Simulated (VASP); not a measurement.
Wanted: the native input for a VASP 6.6.1 run.

* Task: single point
* Functional: PBE
* Potentials or basis: VASP PAW PBE potentials, release 64 (Mn_pv, O)
* Cutoff: 600 eV
* k mesh: 10 × 10 × 6
* Occupations: gaussian, width 0.05 eV
* Spin: collinear spin, ferromagnetic start
* Starting moments: [4.4, 4.4, 0.0, 0.0] μB
* Hubbard terms: Mn d U = 1.9 eV
* Dipole correction: no
* Further INCAR settings: ALGO = Normal; EDIFF = 1e-06; NBANDS = 31

The structure of MnO lies in POSCAR:

```
MnO
1.0
    3.4155102410      0.0000000000      0.0000000000
   -1.7077551205      2.9579186356      0.0000000000
    0.0000000000      0.0000000000      5.2482274908
Mn O
2 2
Direct
    0.3333333333      0.6666666667     -0.0042169619
    0.6666666667      0.3333333333      0.4957830381
    0.3333333333      0.6666666667      0.3906469619
    0.6666666667      0.3333333333      0.8906469619
```

These files were run (other wordings do the same):

INCAR

```
SYSTEM = MnO
ALGO = Normal ; EDIFF = 1E-6
ENCUT = 600 ; GGA = PE
GGA_COMPAT = .False. ; ISIF = 2
ISMEAR = 0 ; ISPIN = 2
LASPH = .True. ; LCHARG = .False.
LDAU = .True. ; LDAUJ = 0 0
LDAUL = 2 -1 ; LDAUPRINT = 1
LDAUTYPE = 2 ; LDAUU = 1.9 0
LMAXMIX = 4 ; LORBIT = 11
LREAL = .False. ; LWAVE = .False.
MAGMOM = 4.4 4.4 0 0 ; NBANDS = 31
NELM = 200 ; PREC = Accurate
SIGMA = 0.05
```

KPOINTS

```
k-points
0
Gamma
  10 10 6
  0 0 0
```

Potentials or basis: VASP PAW PBE potentials, release 64 (Mn_pv, O).

The run is started by

```sh
$ cat potpaw_PBE.64/Mn_pv/POTCAR potpaw_PBE.64/O/POTCAR > POTCAR
$ mpirun -np 1 vasp_std > vasp.out
```

It gave:

- Pressure: 7.4 GPa
- Largest force: 0.017 eV/Å
- Band gap on the k mesh: zero (filled and empty bands overlap)
- Net moment: 10.00 μB per cell
- Site moments: Mn +4.51; O +0.16 μB
- Valence electrons inside the program's atomic spheres: Mn 11.42; O 5.02

Caveat: the cell stands under pressure; the run started ferromagnetic, and an antiferromagnetic order may lie lower in energy.

Run time: 5 min on 1 thread of Oxide Virtual Turin-like Processor (shared host), peak memory 0.27 GiB.
